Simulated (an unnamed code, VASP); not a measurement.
**Co in VASP and in the unnamed code**

```
Co
1.0
     2.42738    0.00000    0.00000
    -1.21369    2.10217    0.00000
     0.00000    0.00000    3.92305
Co
2
Cartesian
  0.0000 1.4014 0.9808
  1.2137 0.7007 2.9423
```

Alike in both runs: task single point; functional LDA; k mesh 15 × 15 × 8; occupations gaussian, width 0.01 eV; collinear spin.

|  | VASP | unnamed code |
| --- | --- | --- |
| version | VASP 6.6.1 | unnamed code |
| potentials or method | VASP PAW LDA potentials, release 64 (Co), cutoff 520 eV | plane waves (420 eV) with PAW, scalar-relativistic |
| valence electrons in the cell | 18 | 34 |

The unnamed code gave:

* pressure (GPa): 0.5
* traceless stress, the component that is largest in VASP (GPa): -0.65
* net moment per atom (μB): 1.54
* size of the moment on the site where the two differ most (μB): 1.58

Question: What did VASP give for the same quantities?

Answer: Pressure (GPa): -0.8; traceless stress, the component that is largest in VASP (GPa): -0.86; net moment per atom (μB): 1.51; size of the moment on the site where the two differ most (μB): 1.50.

LDA's correlation is that of Perdew and Zunger in VASP and of Perdew and Wang (1992) in the unnamed code. Site moments also hang on the region over which each program counts them. VASP's potentials hold 18 valence electrons a cell and the unnamed code's 34, so a difference there can come from the potentials and not from the codes.

Cost of the runs:

|  | VASP | unnamed code |
| --- | --- | --- |
| wall time | not given | 7.1 s |
| run on | 1 core | 2 threads |
| processor | Intel Xeon 6975P-C (Granite Rapids) | Arm Neoverse V1 |
| launch command | `mpirun -np 1 vasp_std > vasp.out` | `dft run input.yaml --threads 2 --pin off --max-ram 5120MiB --backend cpu --events-out ev --progress --plain --runs-dir out` |

Each time is that of a single run on a shared host, so it is rough. A run may also have computed things that aren't shown. The unnamed code was a development build.
